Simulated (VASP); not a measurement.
# ZnSe (CsCl type) (Pm-3m) in VASP: relaxation of cell and atoms with PBE

Aim: the relaxation of cell and atoms of ZnSe (CsCl type) with PBE.

Everything below comes from runs of VASP 6.6.1. Logs are shortened: lines on timing, memory, paths and dates and some standing lists are left out, and cuts for length are marked.

## (1) The cell of the first run

The structure is cubic, space group Pm-3m (No. 221). Conventional cell: a = 2.857 Å, b = 2.857 Å, c = 2.857 Å, α = 90.00°, β = 90.00°, γ = 90.00°. Zn (site symmetry m-3m) has 8 Se at 2.47 Å and 6 Zn at 2.86 Å within 3.3 Å. Within 3.3 Å of Se (site symmetry m-3m) lie 8 Zn at 2.47 Å and 6 Se at 2.86 Å.

## (2) Relaxation of cell and atoms, PBE, target pressure 100 GPa, at which the enthalpy is minimised

Input file INCAR:

```
PREC = Accurate
ENCUT = 600
EDIFF = 1E-6
ISMEAR = -1
SIGMA = 0.1
LREAL = False
LASPH = True
NELM = 60
ALGO = Normal
ISIF = 3
LWAVE = False
LCHARG = False
GGA = PE
IBRION = 2
NSW = 60
EDIFFG = -0.005
PSTRESS = 1000.0
```

Input file KPOINTS:

```
Automatic mesh
0
Gamma
  16 16 16
```

Input file POSCAR:

```
ZnSe
1.0
    2.8565807202      0.0000000000      0.0000000000
    0.0000000000      2.8565807202      0.0000000000
    0.0000000000      0.0000000000      2.8565807202
Zn Se
1 1
Direct
    0.0000000000      0.0000000000      0.0000000000
    0.5000000000      0.5000000000      0.5000000000
```

Potentials or basis: VASP PAW PBE potentials, release 64 (Zn, Se).

Command:

```console
$ cat potpaw_PBE.64/Zn/POTCAR potpaw_PBE.64/Se/POTCAR > POTCAR
$ mpirun -np 1 vasp_std > vasp.out
```

OUTCAR:

```text
PREC = Accurate
   ENCUT = 600
   EDIFF = 1E-6
   ISMEAR = -1
   LREAL = False
   LASPH = True
   NELM = 60
   ISIF = 3
   GGA = PE
   IBRION = 2
   NSW = 60
   EDIFFG = -0.005
   PSTRESS = 1000.0

 ion  position               nearest neighbor table
   1  0.000  0.000  0.000-   2 2.47   2 2.47   2 2.47   2 2.47   2 2.47   2 2.47   2 2.47   2 2.47

   2  0.500  0.500  0.500-   1 2.47   1 2.47   1 2.47   1 2.47   1 2.47   1 2.47   1 2.47   1 2.47

  LATTYP: Found a simple cubic cell.
 ALAT       =     2.8565807202

  Lattice vectors:

 A1 = (   2.8565807202,   0.0000000000,   0.0000000000)
 A2 = (   0.0000000000,   2.8565807202,   0.0000000000)
 A3 = (   0.0000000000,   0.0000000000,   2.8565807202)

Analysis of symmetry for initial positions (statically):
=====================================================================
 Subroutine PRICEL returns:
 Original cell was already a primitive cell.

 Routine SETGRP: Setting up the symmetry group for a
 simple cubic supercell.

 Subroutine GETGRP returns: Found 48 space group operations
 (whereof 48 operations were pure point group operations)
 out of a pool of 48 trial point group operations.

The static configuration has the point symmetry O_h .

Analysis of symmetry for dynamics (positions and initial velocities):
=====================================================================
 Subroutine PRICEL returns:
 Original cell was already a primitive cell.

 Routine SETGRP: Setting up the symmetry group for a
 simple cubic supercell.

 Subroutine GETGRP returns: Found 48 space group operations
 (whereof 48 operations were pure point group operations)
 out of a pool of 48 trial point group operations.

The dynamic configuration has the point symmetry O_h .

 Subroutine INISYM returns: Found 48 space group operations
 (whereof 48 operations are pure point group operations),
 and found     1 'primitive' translations

----------------------------------------------------------------------------------------

                                     Primitive cell

  volume of cell :      23.3099

  direct lattice vectors                    reciprocal lattice vectors
     2.856580720  0.000000000  0.000000000     0.350068875  0.000000000  0.000000000
     0.000000000  2.856580720  0.000000000     0.000000000  0.350068875  0.000000000
     0.000000000  0.000000000  2.856580720     0.000000000  0.000000000  0.350068875

  length of vectors
     2.856580720  2.856580720  2.856580720     0.350068875  0.350068875  0.350068875

  position of ions in fractional coordinates (direct lattice)
     0.000000000  0.000000000  0.000000000
     0.500000000  0.500000000  0.500000000

  ion indices of the primitive-cell ions
   primitive index   ion index
                 1           1
                 2           2

----------------------------------------------------------------------------------------

 KPOINTS: Automatic mesh

Automatic generation of k-mesh.
 Grid dimensions read from file:
 generate k-points for:   16   16   16

 Generating k-lattice:

  Cartesian coordinates                     Fractional coordinates (reciprocal lattice)
     0.021879305  0.000000000  0.000000000     0.062500000  0.000000000  0.000000000
     0.000000000  0.021879305  0.000000000     0.000000000  0.062500000  0.000000000
     0.000000000  0.000000000  0.021879305     0.000000000  0.000000000  0.062500000

  Length of vectors
     0.021879305  0.021879305  0.021879305

  Shift w.r.t. Gamma in fractional coordinates (k-lattice)
     0.000000000  0.000000000  0.000000000

 Subroutine IBZKPT returns following result:
 ===========================================

 Found    165 irreducible k-points:

 Following reciprocal coordinates:
            Coordinates               Weight
  0.000000  0.000000  0.000000      1.000000
  0.062500  0.000000  0.000000      6.000000
  0.125000  0.000000  0.000000      6.000000
  0.187500  0.000000  0.000000      6.000000
  0.250000  0.000000  0.000000      6.000000
  0.312500  0.000000  0.000000      6.000000
[... 16 lines left out ...]
  0.437500  0.125000  0.000000     24.000000
  0.500000  0.125000  0.000000     12.000000
 [... further k-points ...]
   k-points           NKPTS =    165   k-points in BZ     NKDIM =    165   number of bands    NBANDS=     13
   number of dos      NEDOS =    301   number of ions     NIONS =      2
   total plane-waves  NPLWV =  13824
   dimension x,y,z NGX =    24 NGY =   24 NGZ =   24
   dimension x,y,z NGXF=    48 NGYF=   48 NGZF=   48
   ions per type =               1   1
   NGX,Y,Z   is equivalent  to a cutoff of  13.97, 13.97, 13.97 a.u.
   NGXF,Y,Z  is equivalent  to a cutoff of  27.93, 27.93, 27.93 a.u.
 SYSTEM =  unknown system
   PREC   = accura    normal or accurate (medium, high low for compatibility)
   ISTART =      0    job   : 0-new  1-cont  2-samecut
   ICHARG =      2    charge: 1-file 2-atom 10-const
   ISPIN  =      1    spin polarized calculation?
   LNONCOLLINEAR =      F non collinear calculations
   LSORBIT =      F    spin-orbit coupling
   LASPH  =      T    aspherical Exc in radial PAW
   ENCUT  =  600.0 eV  44.10 Ry    6.64 a.u.   5.71  5.71  5.71*2*pi/ulx,y,z
   NELM   =     60;   NELMIN=  2; NELMDL= -5     # of ELM steps
   EDIFF  = 0.1E-05   stopping-criterion for ELM
   LREAL  =      F    real-space projection
   EDIFFG = -.5E-02   stopping-criterion for IOM
   NSW    =     60    number of steps for IOM
   IBRION =      2    ionic relax: 0-MD 1-quasi-New 2-CG
   NFREE  =      1    steps in history (QN), initial steepest desc. (CG)
   ISIF   =      3    stress and relaxation
   ISYM   =      2    0-nonsym 1-usesym 2-fastsym
   POTIM  = 0.5000    time-step for ionic-motion
   TEBEG  =    0.0;   TEEND  =   0.0 temperature during run
   PSTRESS= 1000.0 pullay stress
   NELECT =      18.0000    total number of electrons
   NUPDOWN=      -1.0000    fix difference up-down
   EMIN   =  10.00;   EMAX   =-10.00  energy-range for DOS
   EFERMI =   0.00;   METHOD = LEGACY
   ISMEAR =    -1;   SIGMA  =   0.10  broadening in eV -4-tet -1-fermi 0-gaus
   EFERMI_NEDOS =   21; number of points for ismear=-14 and -15
   IALGO  =     38    algorithm
   IMIX   =      4    mixing-type and parameters
     AMIX     =   0.40;   BMIX     =  1.00
     AMIX_MAG =   1.60;   BMIX_MAG =  1.00
  volume/ion in A,a.u.               =      11.65        78.65
  Fermi-wavevector in a.u.,A,eV,Ry     =   1.501940  2.838254 30.692334  2.255823
  Thomas-Fermi vector in A             =   2.613245
   LORBIT       =      0    0 simple, 1 ext, 2 COOP (PROOUT), +10 PAW based schemes
   GGA     = PE    functional components
   LHFCALC =     F    Hartree Fock is set to
   AEXX    =    0.0000 exact exchange contribution
   IVDW    =     0    specifies the selected vdW correction
   LEPSILON=     F    determine dielectric tensor
   LRPA    =     F    only Hartree local field effects (RPA)
 conjugate gradient relaxation of ions
 non-spin polarized calculation
  energy-cutoff  :      600.00
  volume of cell :       23.31
 maximum number of plane-waves:       804
 NGX is ok and might be reduce to    24

--------------------------------------- Ionic step        1  -------------------------------------------

 number of electron      17.9999993 magnetization

 Free energy of the ion-electron system (eV)
  ---------------------------------------------------
  ext. energy  EPLUGINS =         0.00000000
  ---------------------------------------------------
  free energy    TOTEN  =        -1.68462821 eV

  energy without entropy =       -1.66073075  energy(sigma->0) =       -1.67267948

------------------------ aborting loop because EDIFF is reached ----------------------------------------

  FORCE on cell =-STRESS in cart. coord.  units (eV):
  Direction    XX          YY          ZZ          XY          YZ          ZX
  --------------------------------------------------------------------------------------
  -------------------------------------------------------------------------------------
  Total       13.5523028     13.5523028     13.5523028     -0.0000000     -0.0000000      0.0000000
  in kB      931.5028250    931.5028250    931.5028250     -0.0000000     -0.0000000      0.0000000
  external PRESSURE =     -68.4971750 kB  Pullay stress =    1000.0000000 kB
[... 23 lines left out ...]
  enthalpy is  TOTEN    =        12.8642302757 eV   P V=       14.5488584898

--------------------------------------- Ionic step        2  -------------------------------------------

 number of electron      18.0000017 magnetization

 E-fermi :  10.8140     XC(G=0): -13.5715

 val. band max:       10.7987956506   @ k =   0.4375   0.3750   0.3750
 cond. band min:      10.8322752347   @ k =   0.4375   0.3750   0.1250
 fundamental gap:      0.0334795841
 Fermi energy:        10.8140016781

 k-point     1 :       0.0000    0.0000    0.0000
  band No.  band energies     occupation
      1      -9.4433      2.00000
      2       1.3004      2.00000
      3       1.3004      2.00000
      4       2.3470      2.00000
      5       2.3470      2.00000
      6       2.3470      2.00000
      7       8.4862      2.00000
      8       8.4862      2.00000
      9       8.4862      2.00000
     10      13.2902      0.00000
     11      15.6847      0.00000
     12      15.6847      0.00000
     13      28.2912      0.00000
[... 441 lines left out ...]
  enthalpy is  TOTEN    =        12.8560617422 eV   P V=       14.3199489125

--------------------------------------- Ionic step        4  -------------------------------------------

 number of electron      18.0000002 magnetization

 Free energy of the ion-electron system (eV)
  ---------------------------------------------------
  ext. energy  EPLUGINS =         0.00000000
  ---------------------------------------------------
  free energy    TOTEN  =        -1.45933847 eV

  energy without entropy =       -1.43575529  energy(sigma->0) =       -1.44754688

 E-fermi :   9.9305     XC(G=0): -13.2534

 val. band max:        9.9125028176   @ k =   0.4375   0.0625   0.0625
 cond. band min:       9.9571012257   @ k =   0.3750   0.1875   0.0625
 fundamental gap:      0.0445984081
 Fermi energy:         9.9305272172

 k-point     1 :       0.0000    0.0000    0.0000
  band No.  band energies     occupation
      1      -9.5577      2.00000
      2       0.8108      2.00000
      3       0.8108      2.00000
      4       1.7346      2.00000
      5       1.7346      2.00000
      6       1.7346      2.00000
      7       7.7457      2.00000
      8       7.7457      2.00000
      9       7.7457      2.00000
     10      11.8359      0.00000
     11      14.9078      0.00000
     12      14.9078      0.00000
     13      26.5619      0.00000
[... 397 lines left out ...]
  FREE ENERGIE OF THE ION-ELECTRON SYSTEM (eV)
  ---------------------------------------------------
  free  energy   TOTEN  =        -1.4593384715 eV

  energy  without entropy=       -1.4357552932  energy(sigma->0) =       -1.44754688

  enthalpy is  TOTEN    =        12.8560569073 eV   P V=       14.3153953788

 reached required accuracy - stopping structural energy minimisation
```

It took 39 s on 1 thread of Intel Xeon 6975P-C (Granite Rapids), shared host; peak memory 0.2 GiB.

Results:

- Free energy: -1.4593 eV
- Relaxed volume: 11.47 Å³/atom
- Relaxed cell: a = 2.841 Å, b = 2.841 Å, c = 2.841 Å, α = 90.00°, β = 90.00°, γ = 90.00°
- Space group after relaxing (to 0.1 Å): Pm-3m (No. 221)
- Energy change on relaxing (the run minimises the enthalpy): +112.6 meV/atom
- Ionic steps: 4
- Pressure after relaxing: 100.0 GPa
- Band gap on the k mesh: zero (bands 9 and 10 overlap by 3.55 eV)

The path:
```
step  energy change (eV)  largest force (eV/Å)  pressure (GPa)  volume (Å³)
   1              0.0000                0.0000           93.15        23.31
   2              1.1190                0.0000          127.25        21.67
   3              0.2207                0.0000           99.87        22.94
   4              0.2253                0.0000          100.04        22.94
```

Final structure:
```yaml
crystal:
  lattice:
    - [2.84122, 0.00000, 0.00000]
    - [0.00000, 2.84122, 0.00000]
    - [0.00000, 0.00000, 2.84122]
  atoms:
    - { symbol: Zn, position: [0.00000, 0.00000, 0.00000] }
    - { symbol: Se, position: [0.50000, 0.50000, 0.50000] }
```

Caveat: the cell is relaxed towards a set pressure, so the run minimises the enthalpy, not the energy.

The gap in the log of VASP goes by the Fermi energy; the results here count the filled bands.